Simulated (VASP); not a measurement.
Input of a VASP 6.6.1 run:

INCAR

```
SYSTEM = Ti6C
PREC     = Accurate       ! precision mode
ENCUT    = 520            ! plane-wave cutoff, eV
EDIFF    = 1E-7           ! SCF threshold, eV
ISMEAR   = 0              ! smearing method
SIGMA    = 0.1            ! smearing width, eV
LREAL    = .False.        ! projectors in reciprocal space
LASPH    = .True.         ! aspherical terms in the spheres
NELM     = 100            ! most SCF steps
ALGO     = Normal         ! electronic algorithm
ISIF     = 2              ! what is computed and relaxed
LWAVE    = .False.        ! write WAVECAR
LCHARG   = .False.        ! write CHGCAR
LDIPOL   = .True.       
IDIPOL   = 3            
DIPOL    = 0.5 0.5 0.338
GGA      = PE             ! functional
NBANDS   = 47             ! bands
```

The input KPOINTS:

```
regular mesh
0
Gamma
  6 6 1
  0 0 0
```

File POSCAR:

```
Ti6C
1.0
    4.6037402166      0.0000000000      0.0000000000
   -2.3018701083      3.9869559800      0.0000000000
    0.0000000000      0.0000000000     19.9968207969
Ti C
6 1
Direct
    0.6666666667      0.3333333333      0.2000317971
    0.3333333333      0.6666666667      0.2470259940
    0.0000000000      0.0000000000      0.2940201911
    0.6666666667      0.3333333333      0.3353091166
    0.3333333333      0.6666666667      0.3717707096
    0.0000000000      0.0000000000      0.4249085834
    0.0000000000      0.2222222222      0.4942271437
```

Potentials or basis: VASP PAW PBE potentials, release 64 (Ti_sv, C).

The run is started by

```bash
$ cat potpaw_PBE.64/Ti_sv/POTCAR potpaw_PBE.64/C/POTCAR > POTCAR
$ mpirun -np 1 vasp_std > vasp.out
```

Question: Predict the band gap on the k mesh.

Answer: Zero (bands 38 and 39 overlap by 0.21 eV).

Question: What does it give for the largest force?

Answer: 2.245 eV/Å.

Forces in eV/Å, atoms in the order of the input:
```
Ti   0.035  0.050 -0.138
Ti  -0.054  0.008  0.708
Ti   0.048 -0.046 -0.542
Ti   0.156  0.052 -0.691
Ti  -0.143 -0.602  0.941
Ti   0.919 -1.489 -0.379
C   -0.961  2.026  0.102
```

The PBE single point behind this (7 atoms in its input) took 39 min on one MPI rank of AMD EPYC 7571. The host was shared with other jobs, which can slow a run.
